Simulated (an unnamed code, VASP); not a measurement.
**Si2W: VASP beside the unnamed code**

INCAR

```
SYSTEM = Si2W
ALGO     = Normal         ! electronic algorithm
EDIFF    = 1E-6           ! SCF threshold, eV
ENCUT    = 520            ! plane-wave cutoff, eV
GGA      = CA             ! functional
ISIF     = 2              ! what is computed and relaxed
ISMEAR   = 0              ! smearing method
LASPH    = .TRUE.         ! aspherical terms in the spheres
LCHARG   = .TRUE.         ! write CHGCAR
LELF     = .TRUE.         ! ELF
LREAL    = .FALSE.        ! projectors in reciprocal space
LVHAR    = .TRUE.       
LWAVE    = .FALSE.        ! write WAVECAR
NBANDS   = 43             ! bands
NELM     = 80             ! most SCF steps
PREC     = Accurate       ! precision mode
SIGMA    = 0.03           ! smearing width, eV
```

KPOINTS

```
k-points
0
G
  9 9 6
  0 0 0
```

File POSCAR:

```
Si2W
1.0
    4.4733451149      0.0000000000      0.0000000000
   -2.2366725575      3.8740305094      0.0000000000
    0.0000000000      0.0000000000      6.7985899057
Si W
6 3
Direct
    0.8149755729      0.6299511459      0.5000000000
    0.1850244271      0.8149755729      0.8333333333
    0.6299511459      0.8149755729      0.1666666667
    0.1850244271      0.3700488541      0.5000000000
    0.8149755729      0.1850244271      0.8333333333
    0.3700488541      0.1850244271      0.1666666667
    0.0000000000      0.5000000000      0.1666666667
    0.5000000000      0.5000000000      0.8333333333
    0.5000000000      0.0000000000      0.5000000000
```

Input for the unnamed code:

```yaml
crystal:
  lattice:
    - [4.4733451149, 0.0, 0.0]
    - [-2.2366725575, 3.8740305094, 0.0]
    - [0.0, 0.0, 6.7985899057]
  atoms:
    - { symbol: Si, position: [0.8149755729, 0.6299511459, 0.5] }
    - { symbol: Si, position: [0.1850244271, 0.8149755729, 0.8333333333] }
    - { symbol: Si, position: [0.6299511459, 0.8149755729, 0.1666666667] }
    - { symbol: Si, position: [0.1850244271, 0.3700488541, 0.5] }
    - { symbol: Si, position: [0.8149755729, 0.1850244271, 0.8333333333] }
    - { symbol: Si, position: [0.3700488541, 0.1850244271, 0.1666666667] }
    - { symbol: W, position: [0.0, 0.5, 0.1666666667] }
    - { symbol: W, position: [0.5, 0.5, 0.8333333333] }
    - { symbol: W, position: [0.5, 0.0, 0.5] }
basis:
  ecutwfc: 420
kpoints:
  mp_grid: { grid: [9, 9, 6] }
hamiltonian:
  xc: lda
  pseudopotentials: { kind: paw, paw: { folder: soft_1 } }
scf:
  occupations: { method: gaussian, width: 0.03 }
output:
  forces: true
  stress: true
  eigenvalues: true
  write_density: true
  write_potential: true
  elf: true
  volumetric_format: npy
```

Alike in both runs: task single point; functional LDA; k mesh 9 × 9 × 6; occupations gaussian, width 0.03 eV; no spin polarisation.

```csv
,VASP,unnamed code
version,VASP 6.6.1,unnamed code
potentials or method,"VASP PAW LDA potentials, release 64 (Si, W_sv)","scalar-relativistic, plane waves, PAW"
plane-wave cutoff (eV),520,420
valence electrons in the cell,66,66
```

|  | VASP | unnamed code | unnamed code less VASP |
| --- | --- | --- | --- |
| gap on the k mesh at the Fermi level (eV) | 0.46 | 0.45 | -0.006 |
| least direct gap on the mesh (eV) | 0.86 | 0.86 | -0.008 |
| pressure (GPa) | 5.9 | 5.2 | -0.73 |
| traceless stress, the component that is largest in VASP (GPa) | -10.76 | -10.71 | +0.047 |
| rms of the force components (eV/Å) | 1.326 | 1.320 | -0.0060 |

The unnamed code warns that its potentials were made for another functional, while VASP's fit it. LDA's correlation is that of Perdew and Zunger in VASP and of Perdew and Wang (1992) in the unnamed code. Atom by atom the forces differ by 0.006 eV/Å (rms over components).

Spin-orbit coupling is off throughout.

How long it took:

|  | VASP | unnamed code |
| --- | --- | --- |
| wall time | not given | 15 s |
| run on | 1 core | 4 threads |
| processor | AMD EPYC 9R45 (Zen 5) | Arm Neoverse N1 |
| launch command | `mpirun -np 1 vasp_std > vasp.out` | `dft run input.yaml --threads 4 --pin off --max-ram 8192MiB --backend cpu --events-out ev --progress --plain --runs-dir out` |

Each run was timed once on a shared host, so it is rough. A time includes anything else that the run computed. The unnamed code was a development build.
